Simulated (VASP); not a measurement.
Here is a VASP 6.6.1 calculation.

Contents of INCAR:

```
PREC = Accurate
ENCUT = 520
EDIFF = 1E-8
ISMEAR = -1
SIGMA = 0.08
LREAL = F
LASPH = T
NELM = 80
ALGO = Normal
ISIF = 2
LWAVE = F
LCHARG = F
GGA = PE
LEFG = T
NBANDS = 10
```

KPOINTS

```
regular mesh
0
Gamma
  15 15 15
```

Contents of POSCAR:

```
F
1.0
    2.1940783370      0.0000000000      0.0000000000
    0.0000000000      2.1940783370      0.0000000000
    0.0000000000      0.0000000000      2.1940783370
F
1
Direct
    0.0000000000      0.0000000000      0.0000000000
```

Potentials or basis: VASP PAW PBE potentials, release 64 (F).

Command:

```console
$ cat potpaw_PBE.64/F/POTCAR > POTCAR
$ mpirun -np 1 vasp_std > vasp.out
```

Q: Predict the pressure.

A: -0.8 GPa.

Caveat: without QUAD_EFG the Cq values of the log hold for a quadrupole moment of 1 mb, not for the nuclei; an odd number of electrons without spin polarisation forces a metal; a magnetic or distorted state may lie lower.

The VASP run behind this took 5.8 s on one MPI rank of Intel Xeon 8259CL. The host was shared, so the time is rough.
